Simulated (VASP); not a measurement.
# In2Te2O (P4mm) in VASP: single point with PBE

Aim: the single point of In2Te2O with PBE.

All numbers are computed with VASP 6.6.1; they aren't measurements. Logs are shortened: lines on timing, memory, paths and dates and some standing lists are left out, and cuts for length are marked.

## Step 1: The cell of the first run

Symmetry: P4mm, No. 99, tetragonal system. Conventional cell: a = 4.209 Å, b = 4.209 Å, c = 8.014 Å, α = 90.00°, β = 90.00°, γ = 90.00°. In (site symmetry 2mm) has 2 O at 2.35 Å and 4 In at 2.98 Å within 3.1 Å. Within 4.3 Å of Te (site symmetry 4mm) lie 8 Te at 3.09 to 4.21 Å and 4 In at 3.65 Å and 2 O at 3.98 to 4.03 Å. Te (site symmetry 4mm) has 8 Te at 3.09 to 4.21 Å and 4 O at 4.33 Å and 4 In at 4.35 Å within 4.4 Å. Within 3.1 Å of O (site symmetry 4mm) lie 4 In at 2.35 Å.

The cell was generated, and may not be a known phase.

## Step 2: Single point, PBE

INCAR

```
ALGO = Normal
EDIFF = 1E-6
ENCUT = 600
GGA = PE
GGA_COMPAT = F
ISIF = 2
ISMEAR = 0
LASPH = T
LCHARG = F
LREAL = F
LWAVE = F
NBANDS = 30
NELM = 120
PREC = Accurate
SIGMA = 0.15
```

KPOINTS

```
k-points
0
Gamma
  3 3 2
```

POSCAR

```
In2Te2O
1.0
    4.2091545709      0.0000000000      0.0000000000
    0.0000000000      4.2091545709      0.0000000000
    0.0000000000      0.0000000000      8.0138645143
In Te O
2 2 1
Direct
    0.0000000000      0.5000000000      0.7649338641
    0.5000000000      0.0000000000      0.7649338641
    0.5000000000      0.5000000000      0.3930624176
    0.0000000000      0.0000000000      0.2893636870
    0.5000000000      0.5000000000      0.8963678972
```

Potentials or basis: VASP PAW PBE potentials, release 64 (In_d, Te, O).

Command:

```sh
$ cat potpaw_PBE.64/In_d/POTCAR potpaw_PBE.64/Te/POTCAR potpaw_PBE.64/O/POTCAR > POTCAR
$ mpirun -np 1 vasp_std > vasp.out
```

OUTCAR:

```text
EDIFF = 1E-6
   ENCUT = 600
   GGA = PE
   ISIF = 2
   ISMEAR = 0
   LASPH = T
   LREAL = F
   NELM = 120
   PREC = Accurate

 ion  position               nearest neighbor table
   1  0.000  0.500  0.765-   5 2.35   5 2.35   2 2.98   2 2.98   2 2.98   2 2.98   3 3.65   3 3.65

   2  0.500  0.000  0.765-   5 2.35   5 2.35   1 2.98   1 2.98   1 2.98   1 2.98   3 3.65   3 3.65

   3  0.500  0.500  0.393-   4 3.09   4 3.09   4 3.09   4 3.09   2 3.65   1 3.65   1 3.65   2 3.65

   4  0.000  0.000  0.289-   3 3.09   3 3.09   3 3.09   3 3.09
   5  0.500  0.500  0.896-   1 2.35   2 2.35   2 2.35   1 2.35

  LATTYP: Found a simple tetragonal cell.
 ALAT       =     4.2091545709
 C/A-ratio  =     1.9039130969

  Lattice vectors:

 A1 = (   4.2091545709,   0.0000000000,   0.0000000000)
 A2 = (   0.0000000000,   4.2091545709,   0.0000000000)
 A3 = (   0.0000000000,   0.0000000000,   8.0138645143)

Analysis of symmetry for initial positions (statically):
=====================================================================
 Subroutine PRICEL returns:
 Original cell was already a primitive cell.

 Routine SETGRP: Setting up the symmetry group for a
 simple tetragonal supercell.

 Subroutine GETGRP returns: Found  8 space group operations
 (whereof  8 operations were pure point group operations)
 out of a pool of 16 trial point group operations.

The static configuration has the point symmetry C_4v.

Analysis of symmetry for dynamics (positions and initial velocities):
=====================================================================
 Subroutine PRICEL returns:
 Original cell was already a primitive cell.

 Routine SETGRP: Setting up the symmetry group for a
 simple tetragonal supercell.

 Subroutine GETGRP returns: Found  8 space group operations
 (whereof  8 operations were pure point group operations)
 out of a pool of 16 trial point group operations.

The dynamic configuration has the point symmetry C_4v.

 Subroutine INISYM returns: Found  8 space group operations
 (whereof  8 operations are pure point group operations),
 and found     1 'primitive' translations

----------------------------------------------------------------------------------------

                                     Primitive cell

  volume of cell :     141.9815

  direct lattice vectors                    reciprocal lattice vectors
     4.209154571  0.000000000  0.000000000     0.237577400  0.000000000  0.000000000
     0.000000000  4.209154571  0.000000000     0.000000000  0.237577400  0.000000000
     0.000000000  0.000000000  8.013864514     0.000000000  0.000000000  0.124783742

  length of vectors
     4.209154571  4.209154571  8.013864514     0.237577400  0.237577400  0.124783742

  position of ions in fractional coordinates (direct lattice)
     0.000000000  0.500000000  0.764933864
     0.500000000  0.000000000  0.764933864
     0.500000000  0.500000000  0.393062418
     0.000000000  0.000000000  0.289363687
     0.500000000  0.500000000  0.896367897

  ion indices of the primitive-cell ions
   primitive index   ion index
                 1           1
                 2           2
                 3           3
                 4           4
                 5           5

----------------------------------------------------------------------------------------

 KPOINTS: k-points

Automatic generation of k-mesh.
 Grid dimensions read from file:
 generate k-points for:    3    3    2

 Generating k-lattice:

  Cartesian coordinates                     Fractional coordinates (reciprocal lattice)
     0.079192467  0.000000000  0.000000000     0.333333333  0.000000000  0.000000000
     0.000000000  0.079192467  0.000000000     0.000000000  0.333333333  0.000000000
     0.000000000  0.000000000  0.062391871     0.000000000  0.000000000  0.500000000

  Length of vectors
     0.079192467  0.079192467  0.062391871

  Shift w.r.t. Gamma in fractional coordinates (k-lattice)
     0.000000000  0.000000000  0.000000000

 Subroutine IBZKPT returns following result:
 ===========================================

 Found      6 irreducible k-points:

 Following reciprocal coordinates:
            Coordinates               Weight
  0.000000  0.000000  0.000000      1.000000
  0.333333  0.000000  0.000000      4.000000
  0.333333  0.333333  0.000000      4.000000
  0.000000  0.000000  0.500000      1.000000
  0.333333  0.000000  0.500000      4.000000
  0.333333  0.333333  0.500000      4.000000
   k-points           NKPTS =      6   k-points in BZ     NKDIM =      6   number of bands    NBANDS=     30
   number of dos      NEDOS =    301   number of ions     NIONS =      5
   total plane-waves  NPLWV =  82944
   dimension x,y,z NGX =    36 NGY =   36 NGZ =   64
   dimension x,y,z NGXF=    72 NGYF=   72 NGZF=  128
   ions per type =               2   2   1
   NGX,Y,Z   is equivalent  to a cutoff of  14.22, 14.22, 13.28 a.u.
   NGXF,Y,Z  is equivalent  to a cutoff of  28.44, 28.44, 26.55 a.u.
 SYSTEM =  unknown system
   PREC   = accura    normal or accurate (medium, high low for compatibility)
   ISTART =      0    job   : 0-new  1-cont  2-samecut
   ICHARG =      2    charge: 1-file 2-atom 10-const
   ISPIN  =      1    spin polarized calculation?
   LNONCOLLINEAR =      F non collinear calculations
   LSORBIT =      F    spin-orbit coupling
   LASPH  =      T    aspherical Exc in radial PAW
   ENCUT  =  600.0 eV  44.10 Ry    6.64 a.u.   8.41  8.41 16.01*2*pi/ulx,y,z
   NELM   =    120;   NELMIN=  2; NELMDL= -5     # of ELM steps
   EDIFF  = 0.1E-05   stopping-criterion for ELM
   LREAL  =      F    real-space projection
   EDIFFG = 0.1E-04   stopping-criterion for IOM
   NSW    =      0    number of steps for IOM
   IBRION =     -1    ionic relax: 0-MD 1-quasi-New 2-CG
   NFREE  =      0    steps in history (QN), initial steepest desc. (CG)
   ISIF   =      2    stress and relaxation
   ISYM   =      2    0-nonsym 1-usesym 2-fastsym
   POTIM  = 0.5000    time-step for ionic-motion
   TEBEG  =    0.0;   TEEND  =   0.0 temperature during run
   PSTRESS=    0.0 pullay stress
   NELECT =      44.0000    total number of electrons
   NUPDOWN=      -1.0000    fix difference up-down
   EMIN   =  10.00;   EMAX   =-10.00  energy-range for DOS
   EFERMI =   0.00;   METHOD = LEGACY
   ISMEAR =     0;   SIGMA  =   0.15  broadening in eV -4-tet -1-fermi 0-gaus
   EFERMI_NEDOS =   21; number of points for ismear=-14 and -15
   IALGO  =     38    algorithm
   IMIX   =      4    mixing-type and parameters
     AMIX     =   0.40;   BMIX     =  1.00
     AMIX_MAG =   1.60;   BMIX_MAG =  1.00
  volume/ion in A,a.u.               =      28.40       191.63
  Fermi-wavevector in a.u.,A,eV,Ry     =   1.107852  2.093537 16.698926  1.227336
  Thomas-Fermi vector in A             =   2.244372
   LORBIT       =      0    0 simple, 1 ext, 2 COOP (PROOUT), +10 PAW based schemes
   GGA     = PE    functional components
   LHFCALC =     F    Hartree Fock is set to
   AEXX    =    0.0000 exact exchange contribution
   IVDW    =     0    specifies the selected vdW correction
   LEPSILON=     F    determine dielectric tensor
   LRPA    =     F    only Hartree local field effects (RPA)
 non-spin polarized calculation
 Gauss-broadening in eV      SIGMA  =   0.15
  energy-cutoff  :      600.00
  volume of cell :      141.98
 maximum number of plane-waves:      4792
 NGX is ok and might be reduce to    36

 number of electron      44.0000019 magnetization

 Free energy of the ion-electron system (eV)
  ---------------------------------------------------
  ext. energy  EPLUGINS =         0.00000000
  ---------------------------------------------------
  free energy    TOTEN  =       -16.91164254 eV

  energy without entropy =      -16.88117190  energy(sigma->0) =      -16.89640722

 E-fermi :   4.9717     XC(G=0):  -9.0527

 val. band max:        4.6564532789   @ k =   0.3333   0.3333   0.5000
 cond. band min:       5.0424623320   @ k =   0.3333   0.0000   0.0000
 fundamental gap:      0.3860090532
 Fermi energy:         4.9716777272

 k-point     1 :       0.0000    0.0000    0.0000
  band No.  band energies     occupation
      1     -12.5787      2.00000
      2      -9.7786      2.00000
      3      -9.5234      2.00000
      4      -9.3495      2.00000
      5      -9.3495      2.00000
      6      -9.0797      2.00000
[... 22 lines left out ...]
     29      10.5851      0.00000
     30      11.1530      0.00000

 k-point     2 :       0.3333    0.0000    0.0000
  band No.  band energies     occupation
      1     -12.4920      2.00000
      2      -9.5434      2.00000
      3      -9.3880      2.00000
      4      -9.3018      2.00000
      5      -9.2808      2.00000
      6      -9.2063      2.00000
[... 22 lines left out ...]
     29      10.9286      0.00000
     30      11.3105      0.00000

 k-point     3 :       0.3333    0.3333    0.0000
  band No.  band energies     occupation
      1     -12.4200      2.00000
      2      -9.5968      2.00000
      3      -9.3933      2.00000
      4      -9.3670      2.00000
      5      -9.3026      2.00000
      6      -9.1416      2.00000
[... 22 lines left out ...]
     29      11.3219      0.00000
     30      11.7839      0.00000

 k-point     4 :       0.0000    0.0000    0.5000
  band No.  band energies     occupation
      1     -12.5784      2.00000
      2      -9.7786      2.00000
      3      -9.5230      2.00000
      4      -9.3495      2.00000
      5      -9.3495      2.00000
      6      -9.0770      2.00000
[... 22 lines left out ...]
     29      11.3257      0.00000
     30      11.9157      0.00000

 k-point     5 :       0.3333    0.0000    0.5000
  band No.  band energies     occupation
      1     -12.4919      2.00000
      2      -9.5434      2.00000
      3      -9.3878      2.00000
      4      -9.3019      2.00000
      5      -9.2808      2.00000
      6      -9.2066      2.00000
[... 22 lines left out ...]
     29      10.9452      0.00000
     30      11.3150      0.00000

 k-point     6 :       0.3333    0.3333    0.5000
  band No.  band energies     occupation
      1     -12.4200      2.00000
      2      -9.5967      2.00000
      3      -9.3933      2.00000
      4      -9.3672      2.00000
      5      -9.3027      2.00000
      6      -9.1416      2.00000
[... 22 lines left out ...]
     29      11.3362      0.00000
     30      11.4204      0.00000

------------------------ aborting loop because EDIFF is reached ----------------------------------------

  FORCE on cell =-STRESS in cart. coord.  units (eV):
  Direction    XX          YY          ZZ          XY          YZ          ZX
  --------------------------------------------------------------------------------------
  -------------------------------------------------------------------------------------
  Total        0.0499186      0.0499186     -0.0729382      0.0000000     -0.0000000      0.0000000
  in kB        0.5633025      0.5633025     -0.8230642      0.0000000     -0.0000000      0.0000000
  external PRESSURE =       0.1011803 kB  Pullay stress =       0.0000000 kB

 VOLUME and BASIS-vectors are now :
 -----------------------------------------------------------------------------
  energy-cutoff  :      600.00
  volume of cell :      141.98
      direct lattice vectors                 reciprocal lattice vectors
     4.209154571  0.000000000  0.000000000     0.237577400  0.000000000  0.000000000
     0.000000000  4.209154571  0.000000000     0.000000000  0.237577400  0.000000000
     0.000000000  0.000000000  8.013864514     0.000000000  0.000000000  0.124783742

 POSITION                                       TOTAL-FORCE (eV/Angst)
 -----------------------------------------------------------------------------------
      0.00000      2.10458      6.13008         0.000000     -0.000000     -0.000854
      2.10458      0.00000      6.13008         0.000000     -0.000000     -0.000854
      2.10458      2.10458      3.14995         0.000000      0.000000      0.000039
      0.00000      0.00000      2.31892         0.000000     -0.000000     -0.071003
      2.10458      2.10458      7.18337         0.000000     -0.000000      0.072672
 -----------------------------------------------------------------------------------
    total drift:                                0.000000      0.000000      0.000319

  FREE ENERGIE OF THE ION-ELECTRON SYSTEM (eV)
  ---------------------------------------------------
  free  energy   TOTEN  =       -16.9116425379 eV

  energy  without entropy=      -16.8811718959  energy(sigma->0) =      -16.89640722
```

Wall time 69 s (1 thread of Intel Xeon 8481C, shared host); peak memory 0.29 GiB.

Results:

| Property | Result |
| --- | --- |
| Free energy | -16.9116 eV |
| Pressure | 0.0 GPa |
| Largest force | 0.073 eV/Å |
| Band gap on the k mesh | zero (bands 22 and 23 overlap by 0.85 eV) |

Forces in eV/Å, atoms in the order of the input:
```
In   0.000  0.000 -0.001
In   0.000  0.000 -0.001
Te   0.000  0.000  0.000
Te   0.000  0.000 -0.071
O    0.000  0.000  0.073
```

Stress tensor (GPa, compression positive):
```
 0.06  0.00  0.00
 0.00  0.06  0.00
 0.00  0.00 -0.08
```

Caveat: the k points lie up to 0.50 Å⁻¹ apart, too coarse for converged energies and pressures of a metal; spin-orbit coupling is left out, which moves the levels of the heavy elements.

The gap in the log of VASP goes by the Fermi energy; the results here count the filled bands.